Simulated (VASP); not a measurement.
Input of a VASP 6.6.1 run:

File INCAR:

```
SYSTEM = BaO
PREC = Accurate ; ENCUT = 600
EDIFF = 1E-7 ; ISMEAR = 0
SIGMA = 0.01 ; LREAL = .FALSE.
LASPH = .TRUE. ; NELM = 120
ALGO = Normal ; ISIF = 3
LWAVE = .FALSE. ; LCHARG = .FALSE.
IBRION = 2 ; NSW = 80
EDIFFG = -0.02 ; GGA_COMPAT = .FALSE.
NELMIN = 4
```

KPOINTS

```
regular mesh
0
G
  7 7 7
  0 0 0
```

POSCAR

```
BaO
1.0
    0.0000000000      2.7500000000      2.7500000000
    2.7500000000      0.0000000000      2.7500000000
    2.7500000000      2.7500000000      0.0000000000
Ba O
1 1
Direct
    0.0000000000      0.0000000000      0.0000000000
    0.5000000000      0.5000000000      0.5000000000
```

Potentials or basis: VASP PAW LDA potentials, release 64 (Ba_sv, O).

Run with:

```console
$ cat potpaw_LDA.64/Ba_sv/POTCAR potpaw_LDA.64/O/POTCAR > POTCAR
$ mpirun -np 1 vasp_std > vasp.out
```

Task: Predict the band gap on the k mesh.

Result: 1.85 eV (least direct gap 2.04 eV).

Task: Predict the space group after relaxing (to 0.1 Å).

Result: Fm-3m (No. 225).

Task: What does it give for the relaxed volume?

Result: 20.55 Å³/atom.

Task: Predict the relaxed cell.

Result: a = 3.874 Å, b = 3.874 Å, c = 3.874 Å, α = 60.00°, β = 60.00°, γ = 60.00°.

The path:
```tsv
step	energy change (eV)	largest force (eV/Å)	pressure (GPa)	volume (Å³)
1	0.0000	0.0000	-0.98	41.59
2	-0.0010	0.0000	0.57	40.83
3	-0.0015	0.0000	0.00	41.10
```

Caveat: spin-orbit coupling is left out, which moves the levels of the heavy elements; an odd mesh through Γ misses points on the zone boundary, where band edges can lie. LDA usually gives volumes a few per cent too small.

Time and hardware: the LDA cell relaxation behind this (2 atoms in its input) took 52 s of wall time on one MPI rank of AMD EPYC 7R43 (Zen 3). The host was shared with other jobs, which can slow a run.
